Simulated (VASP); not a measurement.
# Co: single point with LDA

Co:

```xyz
2
Lattice="2.3996 0.0000 0.0000 -1.1998 2.0781 0.0000 0.0000 0.0000 3.8657" Properties=species:S:1:pos:R:3 pbc="T T T"
Co    0.0000    1.3854    0.9664
Co    1.1998    0.6927    2.8993
```

| Item | Value |
| --- | --- |
| Program | VASP 6.6.1 |
| Task | single point |
| Functional | LDA |
| Potentials or basis | VASP PAW LDA potentials, release 64 (Co) |
| Cutoff | 600 eV |
| k mesh | 15 × 15 × 8 |
| Occupations | methfessel-paxton, width 0.6 eV |
| Spin | no spin polarisation |
| Dipole correction | no |
| Further INCAR settings | ALGO = Normal; EDIFF = 1e-06; NBANDS = 16 |

* Pressure: -0.9 GPa
* Band gap on the k mesh: zero (bands 9 and 10 overlap by 1.74 eV)

Stress tensor (GPa, compression positive):
```
-0.61  0.00  0.00
 0.00 -0.61  0.00
 0.00  0.00 -1.38
```

Levels at points of the mesh, in eV from the Fermi level:
```
           k point  band 5  band 6  band 7  band 8  band 9  band 10  band 11  band 12  band 13  band 14
(0.00, 0.00, 0.00)   -2.08   -1.67   -1.67   -1.25   -1.25    -0.03     0.15     0.15     7.98    22.92
(0.00, 0.00, 0.50)   -2.17   -2.17   -2.17   -2.17   -0.23    -0.23    -0.23    -0.23    16.74    16.74
```

Wall time 34 s on 1 thread of Intel Xeon 8481C, with other jobs on the host, peak memory 0.16 GiB.

Caveat: so wide a smearing shifts energies and pressures; the run has no spin polarisation. Spin polarisation is off, so any magnetic state and its effect on volume and gap are missing.
